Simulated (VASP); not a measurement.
# Si16C16F (a cell with a defect) in VASP: single point with PBE

Aim: the single point of Si16C16F (a cell with a defect) with PBE.

Everything below comes from runs of VASP 6.6.1. Logs are shortened: lines on timing, memory, paths and dates and some standing lists are left out, and cuts for length are marked.

## 1. The cell of the first run

The cell holds a defect, 33 atoms: a = 7.586 Å, b = 7.586 Å, c = 7.586 Å, α = 109.47°, β = 109.47°, γ = 109.47°.

## 2. Single point, PBE

Input file INCAR:

```
SYSTEM = Si16C16F
ALGO = Normal ; EDIFF = 1E-6
ENCUT = 520 ; GGA = PE
GGA_COMPAT = .FALSE. ; ISIF = 2
ISMEAR = -1 ; LASPH = .TRUE.
LCHARG = .FALSE. ; LREAL = Auto
LWAVE = .FALSE. ; NBANDS = 90
NELECT = 136.0 ; NELM = 120
PREC = Accurate ; SIGMA = 0.01
```

Input file KPOINTS:

```
Automatic mesh
0
Gamma
  1 1 1
  0.25 0.25 0.25
```

Input file POSCAR:

```
Si16C16F
1.0
   -4.3797050000      4.3797050000     -4.3797050000
    4.3797050000      4.3797050000      4.3797050000
    4.3797050000     -4.3797050000     -4.3797050000
Si C F
16 16 1
Direct
    0.0001640521      0.0023020957      0.7498842959
    0.0002021826      0.2526113060      0.4960698266
    0.0001949903      0.4980663081      0.2456461109
    0.0002021826      0.7484861423      0.0001927070
    0.2493469309      0.0015969112      0.4999133503
    0.2555466635      0.2603588598      0.2573415333
    0.2555463210      0.5097610455      0.0079410600
    0.2493484150      0.7523325201      0.7491799105
    0.5001866564      0.0038727494      0.2514549496
    0.4807101163      0.2514085994     -0.0010098854
    0.5001873414      0.5038740052      0.7514543788
    0.5196852299      0.7708839979      0.5184656273
    0.7448369239      0.0049993093      0.0019589219
    0.7448371523      0.2543787767      0.7525817378
    0.7510459038      0.5031973615      0.5000230609
    0.7510473879      0.7524415457      0.2507796758
    0.0001866564     -0.0087581241      0.0015723662
    0.0001866564      0.2539919926      0.7388268160
    0.0001941912      0.5020649793      0.4981474780
    0.0001940770      0.7505659628      0.2496463803
    0.2429889684     -0.0013397021      0.7462421556
    0.2511139449      0.2528979692      0.5018973881
    0.2890212925      0.5363078107      0.2838880701
    0.2511145157      0.7543157587      0.0004797127
    0.5018014912      0.0081128752      0.5023494733
    0.4985923709      0.2531694486      0.2540990774
    0.4985927134      0.5065180189      0.0007513063
    0.5018017195      0.7547679581      0.7556941620
    0.7492761499      0.0019766171      0.2509693004
    0.7113700580      0.2474600458     -0.0049596948
    0.7492755791      0.5033871003      0.7495577899
    0.7573860568      0.7558642648      0.5034462367
    0.0001214694      0.2822291684      0.0298139943
```

Potentials or basis: VASP PAW PBE potentials, release 64 (Si, C, F).

The run is started by

```
cat potpaw_PBE.64/Si/POTCAR potpaw_PBE.64/C/POTCAR potpaw_PBE.64/F/POTCAR > POTCAR
mpirun -np 1 vasp_std > vasp.out
```

OUTCAR:

```text
SYSTEM = Si16C16F
   EDIFF = 1E-6
   ENCUT = 520
   GGA = PE
   ISIF = 2
   ISMEAR = -1
   LASPH = .TRUE.
   LREAL = Auto
   NELECT = 136.0
   NELM = 120
   PREC = Accurate

 ion  position               nearest neighbor table
   1  0.000  0.002  0.750-  32 1.86  21 1.86  17 1.94  18 1.94  33 2.45  12 2.98  10 2.98  16 3.09
                            15 3.09   5 3.09   8 3.09   2 3.12   4 3.12  13 3.14  14 3.14   6 3.14
   2  0.000  0.253  0.496-  18 1.84  19 1.89  22 1.89  29 1.89   6 3.06  13 3.06   3 3.07   8 3.10
                            15 3.10  11 3.10   9 3.10   5 3.10  16 3.10   1 3.12
   3  0.000  0.498  0.246-  33 1.89  20 1.91  19 1.91  23 2.02  30 2.02   7 3.05   6 3.05  14 3.05
                            13 3.05   4 3.07   2 3.07  16 3.12  15 3.12   5 3.12   8 3.12
   4  0.000  0.748  0.000-  17 1.84  20 1.89  24 1.89  31 1.89   7 3.06  14 3.06   3 3.07   5 3.10
                            16 3.10   9 3.10  11 3.10   8 3.10  15 3.10   1 3.12
   5  0.249  0.002  0.500-  21 1.89  25 1.89  22 1.90  20 1.90  14 3.07  16 3.09   8 3.09   1 3.09
                             9 3.09  10 3.09   4 3.10   2 3.10   6 3.11  12 3.11  11 3.11   3 3.12
   6  0.256  0.260  0.257-  26 1.87  22 1.89  23 1.95  17 1.98  33 2.22  10 3.00   3 3.05  11 3.06
                             2 3.06  15 3.07   7 3.09   9 3.10   5 3.11   1 3.14
   7  0.256  0.510  0.008-  27 1.87  24 1.89  23 1.95  18 1.98  33 2.22  10 3.00   3 3.05   9 3.06
                             4 3.06  16 3.07   6 3.09  11 3.10   8 3.11   1 3.14
   8  0.249  0.752  0.749-  21 1.89  28 1.89  24 1.90  19 1.90  13 3.07  15 3.09   5 3.09   1 3.09
                            11 3.09  10 3.09   2 3.10   4 3.10   7 3.11  12 3.11   9 3.11   3 3.12
   9  0.500  0.004  0.251-  25 1.89  26 1.89  24 1.90  29 1.90   7 3.06  13 3.06   5 3.09  15 3.09
                             4 3.10   2 3.10  12 3.10  10 3.10   6 3.10  14 3.10   8 3.11  16 3.11
  10  0.481  0.251  0.999-  30 1.77  21 1.88  26 1.89  27 1.89   1 2.98   6 3.00   7 3.00   8 3.09
                             5 3.09   9 3.10  11 3.10  15 3.11  16 3.11
  11  0.500  0.504  0.751-  28 1.89  27 1.89  22 1.90  31 1.90   6 3.06  14 3.06   8 3.09  16 3.09
                             2 3.10   4 3.10  12 3.10  10 3.10  13 3.10   7 3.10   5 3.11  15 3.11
  12  0.520  0.771  0.518-  23 1.77  32 1.88  28 1.89  25 1.89   1 2.98  13 3.00  14 3.00  15 3.09
                            16 3.09  11 3.10   9 3.10   8 3.11   5 3.11
  13  0.745  0.005  0.002-  28 1.87  29 1.89  30 1.95  17 1.98  33 2.22  12 3.00   3 3.05   9 3.06
                             2 3.06   8 3.07  14 3.09  11 3.10  16 3.11   1 3.14
  14  0.745  0.254  0.753-  25 1.87  31 1.89  30 1.95  18 1.98  33 2.22  12 3.00   3 3.05  11 3.06
                             4 3.06   5 3.07  13 3.09   9 3.10  15 3.11   1 3.14
  15  0.751  0.503  0.500-  32 1.89  26 1.89  31 1.90  19 1.90   6 3.07   8 3.09  16 3.09   1 3.09
                             9 3.09  12 3.09   2 3.10   4 3.10  14 3.11  10 3.11  11 3.11   3 3.12
  16  0.751  0.752  0.251-  32 1.89  27 1.89  29 1.90  20 1.90   7 3.07   5 3.09  15 3.09   1 3.09
                            11 3.09  12 3.09   4 3.10   2 3.10  13 3.11  10 3.11   9 3.11   3 3.12
  17  0.000  0.991  0.002-   4 1.84   1 1.94  13 1.98   6 1.98
  18  0.000  0.254  0.739-   2 1.84   1 1.94  14 1.98   7 1.98
  19  0.000  0.502  0.498-   2 1.89  15 1.90   8 1.90   3 1.91
  20  0.000  0.751  0.250-   4 1.89  16 1.90   5 1.90   3 1.91
  21  0.243  0.999  0.746-   1 1.86  10 1.88   8 1.89   5 1.89
  22  0.251  0.253  0.502-   6 1.89   2 1.89  11 1.90   5 1.90
[... 8 lines left out ...]
  31  0.749  0.503  0.750-  14 1.89   4 1.89  11 1.90  15 1.90
  32  0.757  0.756  0.503-   1 1.86  12 1.88  15 1.89  16 1.89
  33  0.000  0.282  0.030-   3 1.89  13 2.22  14 2.22   6 2.22   7 2.22   1 2.45

  LATTYP: Found a body centered cubic cell.
 ALAT       =     8.7594100000

  Lattice vectors:

 A1 = (  -4.3797050000,   4.3797050000,  -4.3797050000)
 A2 = (   4.3797050000,   4.3797050000,   4.3797050000)
 A3 = (   4.3797050000,  -4.3797050000,  -4.3797050000)

Analysis of symmetry for initial positions (statically):
=====================================================================
 Subroutine PRICEL returns:
 Original cell was already a primitive cell.

 Routine SETGRP: Setting up the symmetry group for a
 body centered cubic supercell.

 Subroutine GETGRP returns: Found  2 space group operations
 (whereof  1 operations were pure point group operations)
 out of a pool of 48 trial point group operations.

The static configuration has the point symmetry C_1 .
 The point group associated with its full space group is C_1h.

Analysis of symmetry for dynamics (positions and initial velocities):
=====================================================================
 Subroutine PRICEL returns:
 Original cell was already a primitive cell.

 Routine SETGRP: Setting up the symmetry group for a
 body centered cubic supercell.

 Subroutine GETGRP returns: Found  2 space group operations
 (whereof  1 operations were pure point group operations)
 out of a pool of 48 trial point group operations.

The dynamic configuration has the point symmetry C_1 .
 The point group associated with its full space group is C_1h.
[... 102 lines left out ...]
     0.114162940  0.114162940  0.000000000     0.000000000  1.000000000  0.000000000
     0.114162940  0.000000000 -0.114162940     0.000000000  0.000000000  1.000000000

  Length of vectors
     0.161450778  0.161450778  0.161450778

  Shift w.r.t. Gamma in fractional coordinates (k-lattice)
     0.250000000  0.250000000  0.250000000

 Subroutine IBZKPT returns following result:
 ===========================================

 Found      1 irreducible k-points:

 Following reciprocal coordinates:
            Coordinates               Weight
  0.250000  0.250000  0.250000      2.000000
   k-points           NKPTS =      1   k-points in BZ     NKDIM =      1   number of bands    NBANDS=     90
   number of dos      NEDOS =    301   number of ions     NIONS =     33
   total plane-waves  NPLWV = 175616
   dimension x,y,z NGX =    56 NGY =   56 NGZ =   56
   dimension x,y,z NGXF=   112 NGYF=  112 NGZF=  112
   ions per type =              16  16   1
   NGX,Y,Z   is equivalent  to a cutoff of  12.27, 12.27, 12.27 a.u.
   NGXF,Y,Z  is equivalent  to a cutoff of  24.55, 24.55, 24.55 a.u.
 SYSTEM =  Si16C16F
   PREC   = accura    normal or accurate (medium, high low for compatibility)
   ISTART =      0    job   : 0-new  1-cont  2-samecut
   ICHARG =      2    charge: 1-file 2-atom 10-const
   ISPIN  =      1    spin polarized calculation?
   LNONCOLLINEAR =      F non collinear calculations
   LSORBIT =      F    spin-orbit coupling
   LASPH  =      T    aspherical Exc in radial PAW
   ENCUT  =  520.0 eV  38.22 Ry    6.18 a.u.  14.10 14.10 14.10*2*pi/ulx,y,z
   NELM   =    120;   NELMIN=  2; NELMDL= -5     # of ELM steps
   EDIFF  = 0.1E-05   stopping-criterion for ELM
   LREAL  =      T    real-space projection
   EDIFFG = 0.1E-04   stopping-criterion for IOM
   NSW    =      0    number of steps for IOM
   IBRION =     -1    ionic relax: 0-MD 1-quasi-New 2-CG
   NFREE  =      0    steps in history (QN), initial steepest desc. (CG)
   ISIF   =      2    stress and relaxation
   ISYM   =      2    0-nonsym 1-usesym 2-fastsym
   POTIM  = 0.5000    time-step for ionic-motion
   TEBEG  =    0.0;   TEEND  =   0.0 temperature during run
   PSTRESS=    0.0 pullay stress
   NELECT =     136.0000    total number of electrons
   NUPDOWN=      -1.0000    fix difference up-down
   EMIN   =  10.00;   EMAX   =-10.00  energy-range for DOS
   EFERMI =   0.00;   METHOD = LEGACY
   ISMEAR =    -1;   SIGMA  =   0.01  broadening in eV -4-tet -1-fermi 0-gaus
   EFERMI_NEDOS =   21; number of points for ismear=-14 and -15
   IALGO  =     38    algorithm
   IMIX   =      4    mixing-type and parameters
     AMIX     =   0.40;   BMIX     =  1.00
     AMIX_MAG =   1.60;   BMIX_MAG =  1.00
  volume/ion in A,a.u.               =      10.18        68.72
  Fermi-wavevector in a.u.,A,eV,Ry     =   1.210941  2.288346 19.951282  1.466378
  Thomas-Fermi vector in A             =   2.346472
   LORBIT       =      0    0 simple, 1 ext, 2 COOP (PROOUT), +10 PAW based schemes
   GGA     = PE    functional components
   LHFCALC =     F    Hartree Fock is set to
   AEXX    =    0.0000 exact exchange contribution
   IVDW    =     0    specifies the selected vdW correction
   LEPSILON=     F    determine dielectric tensor
   LRPA    =     F    only Hartree local field effects (RPA)
 non-spin polarized calculation
  energy-cutoff  :      520.00
  volume of cell :      336.04
 maximum number of plane-waves:      9024
 NGX is ok and might be reduce to    56

 number of electron     136.0000001 magnetization

 Free energy of the ion-electron system (eV)
  ---------------------------------------------------
  ext. energy  EPLUGINS =         0.00000000
  ---------------------------------------------------
  free energy    TOTEN  =      -227.38201006 eV

  energy without entropy =     -227.38201006  energy(sigma->0) =     -227.38201006

 E-fermi :   8.5245     XC(G=0): -11.4287

 val. band max:        8.2313381850   @ k =   0.2500   0.2500   0.2500
 cond. band min:      11.5115121795   @ k =   0.2500   0.2500   0.2500
 fundamental gap:      3.2801739945
 Fermi energy:         8.5244699708

 k-point     1 :       0.2500    0.2500    0.2500
  band No.  band energies     occupation
      1     -16.8338      2.00000
      2      -6.1231      2.00000
      3      -6.1005      2.00000
      4      -6.0943      2.00000
      5      -5.4634      2.00000
      6      -3.5563      2.00000
[... 72 lines left out ...]
     79      12.2025      0.00000
     80      12.3019      0.00000
 [bands above 80 left out]

------------------------ aborting loop because EDIFF is reached ----------------------------------------

  FORCE on cell =-STRESS in cart. coord.  units (eV):
  Direction    XX          YY          ZZ          XY          YZ          ZX
  --------------------------------------------------------------------------------------
  -------------------------------------------------------------------------------------
  Total       25.8446793     29.6416546     29.6416546     -0.0078447     -7.8631333      0.0078447
  in kB      123.2216900    141.3248251    141.3248251     -0.0374016    -37.4896729      0.0374017
  external PRESSURE =     135.2904467 kB  Pullay stress =       0.0000000 kB

 VOLUME and BASIS-vectors are now :
 -----------------------------------------------------------------------------
  energy-cutoff  :      520.00
  volume of cell :      336.04
      direct lattice vectors                 reciprocal lattice vectors
    -4.379705000  4.379705000 -4.379705000     0.000000000  0.114162940 -0.114162940
     4.379705000  4.379705000  4.379705000     0.114162940  0.114162940  0.000000000
     4.379705000 -4.379705000 -4.379705000     0.114162940  0.000000000 -0.114162940

 POSITION                                       TOTAL-FORCE (eV/Angst)
 -----------------------------------------------------------------------------------
      3.29364     -3.27347     -3.27491         0.014903      0.003701     -0.003701
      3.27812     -1.06539     -1.06716         0.012733     -0.002224      0.001256
      3.25639      1.10638      1.10467         0.068238     -0.000856      0.000856
      3.27811      3.27819      3.27642         0.012733     -0.001256      0.002224
      1.10440     -1.09041     -3.27454        -0.009055      0.000987     -0.000871
      1.14816      1.13243     -1.10600        -0.014174     -0.001546     -0.002962
[... 25 lines left out ...]
      2.19828      4.42264     -2.21161         0.008613     -0.011754      0.011754
      1.36612      1.10604      1.10497        -0.035869      0.009502     -0.009502
 -----------------------------------------------------------------------------------
    total drift:                               -0.080468     -0.070365     -0.077581

  FREE ENERGIE OF THE ION-ELECTRON SYSTEM (eV)
  ---------------------------------------------------
  free  energy   TOTEN  =      -227.3820100598 eV

  energy  without entropy=     -227.3820100598  energy(sigma->0) =     -227.38201006
```

Run time: 2.4 min. Hardware: 1 thread of Intel Xeon (Emerald Rapids), shared host; peak memory 0.4 GiB.

Results:

```yaml
Free_energy: -227.3820 eV
Largest_force: 0.068 eV/Å
```

Forces in eV/Å, atoms in the order of the input:
```
Si   0.015  0.004 -0.004
Si   0.013 -0.002  0.001
Si   0.068 -0.001  0.001
Si   0.013 -0.001  0.002
Si  -0.009  0.001 -0.001
Si  -0.014 -0.002 -0.003
Si  -0.014  0.003  0.002
Si  -0.009  0.001 -0.001
Si   0.008  0.002 -0.001
Si   0.016 -0.008  0.008
Si   0.008  0.001 -0.002
Si   0.022  0.007 -0.007
Si  -0.011 -0.006 -0.004
Si  -0.011  0.004  0.006
Si  -0.010 -0.006 -0.001
Si  -0.010  0.001  0.006
C    0.002  0.004  0.002
C    0.002 -0.002 -0.004
C   -0.001 -0.008 -0.010
C   -0.001  0.010  0.008
C    0.010  0.012 -0.012
C   -0.001  0.002  0.004
C   -0.012 -0.024  0.024
C   -0.001 -0.004 -0.002
C   -0.010 -0.006 -0.010
C   -0.009  0.004  0.012
C   -0.009 -0.012 -0.004
C   -0.010  0.010  0.006
C   -0.001  0.005  0.001
C   -0.002  0.015 -0.015
C   -0.001 -0.001 -0.005
C    0.009 -0.012  0.012
F   -0.036  0.010 -0.010
```

Levels at points of the mesh, in eV from the Fermi level:
```csv
k point,band 65,band 66,band 67,band 68,band 69,band 70,band 71,band 72
"(0.25, 0.25, 0.25)",-0.90,-0.70,-0.42,-0.29,2.99,3.08,3.09,3.18
```

Caveat: the k points lie up to 1.01 Å⁻¹ apart, too coarse for converged energies, forces and pressures; the cell carries a net charge on a neutralising background, which shifts energy and pressure; the cell is charged against a uniform background, so pressure and absolute levels hang on convention.
